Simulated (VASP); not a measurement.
# RaSe (Pm-3m) in VASP: notebook, part 2 of 2

VASP 6.6.1. The steps go on from the part before.

## (3) Single point, PBEsol (41.04 Å³/atom)

This run uses another cell than the first one, of 41.04 Å³/atom.

INCAR reads:

```
SYSTEM = RaSe
ALGO = Fast
EDIFF = 1E-7
ENCUT = 520
GGA = PS
ISIF = 2
ISMEAR = 0
LASPH = .TRUE.
LCHARG = .TRUE.
LELF = .TRUE.
LREAL = .FALSE.
LVHAR = .TRUE.
LWAVE = .FALSE.
NBANDS = 15
NELM = 80
PREC = Accurate
SIGMA = 0.05
```

KPOINTS reads:

```
k-points
0
G
  4 4 4
  0 0 0
```

POSCAR reads:

```
RaSe
1.0
    4.3457268995      0.0000000000      0.0000000000
    0.0000000000      4.3457268995      0.0000000000
    0.0000000000      0.0000000000      4.3457268995
Ra Se
1 1
Direct
    0.0000000000      0.0000000000      0.0000000000
    0.5000000000      0.5000000000      0.5000000000
```

Potentials or basis: VASP PAW PBE potentials, release 64 (Ra_sv, Se).

Started as:

```sh
$ cat potpaw_PBE.64/Ra_sv/POTCAR potpaw_PBE.64/Se/POTCAR > POTCAR
$ mpirun -np 1 vasp_std > vasp.out
```

OUTCAR:

```text
SYSTEM = RaSe
   EDIFF = 1E-7
   ENCUT = 520
   GGA = PS
   ISIF = 2
   ISMEAR = 0
   LASPH = .TRUE.
   LREAL = .FALSE.
   NELM = 80
   PREC = Accurate

 ion  position               nearest neighbor table
   1  0.000  0.000  0.000-
   2  0.500  0.500  0.500-

  LATTYP: Found a simple cubic cell.
 ALAT       =     4.3457268995

  Lattice vectors:

 A1 = (   4.3457268995,   0.0000000000,   0.0000000000)
 A2 = (   0.0000000000,   4.3457268995,   0.0000000000)
 A3 = (   0.0000000000,   0.0000000000,   4.3457268995)

Analysis of symmetry for initial positions (statically):
=====================================================================
 Subroutine PRICEL returns:
 Original cell was already a primitive cell.

 Routine SETGRP: Setting up the symmetry group for a
 simple cubic supercell.

 Subroutine GETGRP returns: Found 48 space group operations
 (whereof 48 operations were pure point group operations)
 out of a pool of 48 trial point group operations.

The static configuration has the point symmetry O_h .

Analysis of symmetry for dynamics (positions and initial velocities):
=====================================================================
 Subroutine PRICEL returns:
 Original cell was already a primitive cell.

 Routine SETGRP: Setting up the symmetry group for a
 simple cubic supercell.

 Subroutine GETGRP returns: Found 48 space group operations
 (whereof 48 operations were pure point group operations)
 out of a pool of 48 trial point group operations.

The dynamic configuration has the point symmetry O_h .

 Subroutine INISYM returns: Found 48 space group operations
 (whereof 48 operations are pure point group operations),
 and found     1 'primitive' translations

----------------------------------------------------------------------------------------

                                     Primitive cell

  volume of cell :      82.0705

  direct lattice vectors                    reciprocal lattice vectors
     4.345726899  0.000000000  0.000000000     0.230111101  0.000000000  0.000000000
     0.000000000  4.345726899  0.000000000     0.000000000  0.230111101  0.000000000
     0.000000000  0.000000000  4.345726899     0.000000000  0.000000000  0.230111101

  length of vectors
     4.345726899  4.345726899  4.345726899     0.230111101  0.230111101  0.230111101

  position of ions in fractional coordinates (direct lattice)
     0.000000000  0.000000000  0.000000000
     0.500000000  0.500000000  0.500000000

  ion indices of the primitive-cell ions
   primitive index   ion index
                 1           1
                 2           2

----------------------------------------------------------------------------------------

 KPOINTS: k-points

Automatic generation of k-mesh.
 Grid dimensions read from file:
 generate k-points for:    4    4    4

 Generating k-lattice:

  Cartesian coordinates                     Fractional coordinates (reciprocal lattice)
     0.057527775  0.000000000  0.000000000     0.250000000  0.000000000  0.000000000
     0.000000000  0.057527775  0.000000000     0.000000000  0.250000000  0.000000000
[... 23 lines left out ...]
  0.500000  0.500000  0.250000      6.000000
  0.500000  0.500000  0.500000      1.000000
   k-points           NKPTS =     10   k-points in BZ     NKDIM =     10   number of bands    NBANDS=     15
   number of dos      NEDOS =    301   number of ions     NIONS =      2
   total plane-waves  NPLWV =  32768
   dimension x,y,z NGX =    32 NGY =   32 NGZ =   32
   dimension x,y,z NGXF=    64 NGYF=   64 NGZF=   64
   ions per type =               1   1
   NGX,Y,Z   is equivalent  to a cutoff of  12.24, 12.24, 12.24 a.u.
   NGXF,Y,Z  is equivalent  to a cutoff of  24.48, 24.48, 24.48 a.u.
 SYSTEM =  RaSe
   PREC   = accura    normal or accurate (medium, high low for compatibility)
   ISTART =      0    job   : 0-new  1-cont  2-samecut
   ICHARG =      2    charge: 1-file 2-atom 10-const
   ISPIN  =      1    spin polarized calculation?
   LNONCOLLINEAR =      F non collinear calculations
   LSORBIT =      F    spin-orbit coupling
   LASPH  =      T    aspherical Exc in radial PAW
   ENCUT  =  520.0 eV  38.22 Ry    6.18 a.u.   8.08  8.08  8.08*2*pi/ulx,y,z
   NELM   =     80;   NELMIN=  2; NELMDL= -5     # of ELM steps
   EDIFF  = 0.1E-06   stopping-criterion for ELM
   LREAL  =      F    real-space projection
   EDIFFG = 0.1E-05   stopping-criterion for IOM
   NSW    =      0    number of steps for IOM
   IBRION =     -1    ionic relax: 0-MD 1-quasi-New 2-CG
   NFREE  =      0    steps in history (QN), initial steepest desc. (CG)
   ISIF   =      2    stress and relaxation
   ISYM   =      2    0-nonsym 1-usesym 2-fastsym
   POTIM  = 0.5000    time-step for ionic-motion
   TEBEG  =    0.0;   TEEND  =   0.0 temperature during run
   PSTRESS=    0.0 pullay stress
   NELECT =      16.0000    total number of electrons
   NUPDOWN=      -1.0000    fix difference up-down
   EMIN   =  10.00;   EMAX   =-10.00  energy-range for DOS
   EFERMI =   0.00;   METHOD = LEGACY
   ISMEAR =     0;   SIGMA  =   0.05  broadening in eV -4-tet -1-fermi 0-gaus
   EFERMI_NEDOS =   21; number of points for ismear=-14 and -15
   IALGO  =     68    algorithm
   IMIX   =      4    mixing-type and parameters
     AMIX     =   0.40;   BMIX     =  1.00
     AMIX_MAG =   1.60;   BMIX_MAG =  1.00
  volume/ion in A,a.u.               =      41.04       276.92
  Fermi-wavevector in a.u.,A,eV,Ry     =   0.949261  1.793844 12.260167  0.901097
  Thomas-Fermi vector in A             =   2.077527
   LORBIT       =      0    0 simple, 1 ext, 2 COOP (PROOUT), +10 PAW based schemes
   GGA     = PS    functional components
   LHFCALC =     F    Hartree Fock is set to
   AEXX    =    0.0000 exact exchange contribution
   IVDW    =     0    specifies the selected vdW correction
   LEPSILON=     F    determine dielectric tensor
   LRPA    =     F    only Hartree local field effects (RPA)
 non-spin polarized calculation
 RMM-DIIS sequential band-by-band and
 Gauss-broadening in eV      SIGMA  =   0.05
  energy-cutoff  :      520.00
  volume of cell :       82.07
 maximum number of plane-waves:      2272
   NGX = 17   NGY = 17   NGZ = 17

 number of electron      16.0000002 magnetization

 Free energy of the ion-electron system (eV)
  ---------------------------------------------------
  ext. energy  EPLUGINS =         0.00000000
  ---------------------------------------------------
  free energy    TOTEN  =        -8.61601274 eV

  energy without entropy =       -8.61601274  energy(sigma->0) =       -8.61601274

 E-fermi :   2.4476     XC(G=0):  -8.6156

 val. band max:        2.2075933819   @ k =   0.5000   0.5000   0.0000
 cond. band min:       3.4079560083   @ k =   0.0000   0.0000   0.0000
 fundamental gap:      1.2003626263
 Fermi energy:         2.4476113584

 k-point     1 :       0.0000    0.0000    0.0000
  band No.  band energies     occupation
      1     -27.4664      2.00000
      2      -8.9272      2.00000
      3      -8.9272      2.00000
      4      -8.9272      2.00000
      5      -8.7693      2.00000
      6       2.0747      2.00000
      7       2.0747      2.00000
      8       2.0747      2.00000
      9       3.4080      0.00000
     10       3.9655      0.00000
     11       3.9655      0.00000
     12       8.2793      0.00000
     13       8.2793      0.00000
     14       8.2793      0.00000
[... 149 lines left out ...]
      2      -9.2856      2.00000
      3      -9.2856      2.00000
      4      -9.2856      2.00000
      5      -8.3540      2.00000
      6       0.2542      2.00000
      7       0.2542      2.00000
      8       0.2542      2.00000
      9       8.1239      0.00000
     10       8.1239      0.00000
     11       8.1239      0.00000
     12       8.5525      0.00000
     13       8.5525      0.00000
     14       8.5525      0.00000
     15      10.7481      0.00000

------------------------ aborting loop because EDIFF is reached ----------------------------------------

  FORCE on cell =-STRESS in cart. coord.  units (eV):
  Direction    XX          YY          ZZ          XY          YZ          ZX
  --------------------------------------------------------------------------------------
  -------------------------------------------------------------------------------------
  Total       -2.9777879     -2.9777879     -2.9777879     -0.0000000     -0.0000000      0.0000000
  in kB      -58.1322384    -58.1322384    -58.1322384     -0.0000000     -0.0000000      0.0000000
  external PRESSURE =     -58.1322384 kB  Pullay stress =       0.0000000 kB

 VOLUME and BASIS-vectors are now :
 -----------------------------------------------------------------------------
  energy-cutoff  :      520.00
  volume of cell :       82.07
      direct lattice vectors                 reciprocal lattice vectors
     4.345726899  0.000000000  0.000000000     0.230111101  0.000000000  0.000000000
     0.000000000  4.345726899  0.000000000     0.000000000  0.230111101  0.000000000
     0.000000000  0.000000000  4.345726899     0.000000000  0.000000000  0.230111101

 POSITION                                       TOTAL-FORCE (eV/Angst)
 -----------------------------------------------------------------------------------
      0.00000      0.00000      0.00000         0.000000      0.000000      0.000000
      2.17286      2.17286      2.17286         0.000000      0.000000      0.000000
 -----------------------------------------------------------------------------------
    total drift:                                0.000000      0.000000     -0.000000

  FREE ENERGIE OF THE ION-ELECTRON SYSTEM (eV)
  ---------------------------------------------------
  free  energy   TOTEN  =        -8.6160127405 eV

  energy  without entropy=       -8.6160127405  energy(sigma->0) =       -8.61601274
```

stdout:

```text
POSCAR found type information on POSCAR RaSe
 POSCAR found :  2 types and       2 ions
 scaLAPACK will be used
 -----------------------------------------------------------------------------
|                                                                             |
|                                                                             |
|     You enforced a specific xc type in the INCAR file but a different       |
|     I HOPE YOU KNOW WHAT YOU ARE DOING!                                     |
|                                                                             |
 -----------------------------------------------------------------------------

 LDA part: xc-table for (Slater+PW92), standard interpolation
 POSCAR, INCAR and KPOINTS ok, starting setup
 FFT: planning ... GRIDC
 FFT: planning ... GRID_SOFT
 FFT: planning ... GRID
 WAVECAR not read
 entering main loop
```

Run time: 15 s. Hardware: 1 thread of Intel Xeon Platinum 8488C (Sapphire Rapids), shared host; peak memory 0.18 GiB.

What came out:

```
Free energy            : -8.6160 eV
Pressure               : -5.8 GPa
Band gap on the k mesh : 1.20 eV (least direct gap 1.33 eV)
```

Levels at points of the mesh, in eV from the valence-band top:
```
           k point  band 5  band 6  band 7  band 8  band 9  band 10  band 11  band 12
(0.00, 0.00, 0.00)  -10.98   -0.13   -0.13   -0.13    1.20     1.76     1.76     6.07
(0.50, 0.00, 0.00)  -10.21   -2.51   -0.44   -0.44    2.54     4.84     5.14     5.15
(0.50, 0.50, 0.00)  -10.71   -1.16   -1.16    0.00    1.67     2.85     4.19     4.19
(0.50, 0.50, 0.50)  -10.56   -1.95   -1.95   -1.95    5.92     5.92     5.92     6.34
```

Caveat: the cell stands under tension; the PAW data sets were made with another functional, which shifts forces and pressure a little; spin-orbit coupling is left out, which moves the levels of the heavy elements.
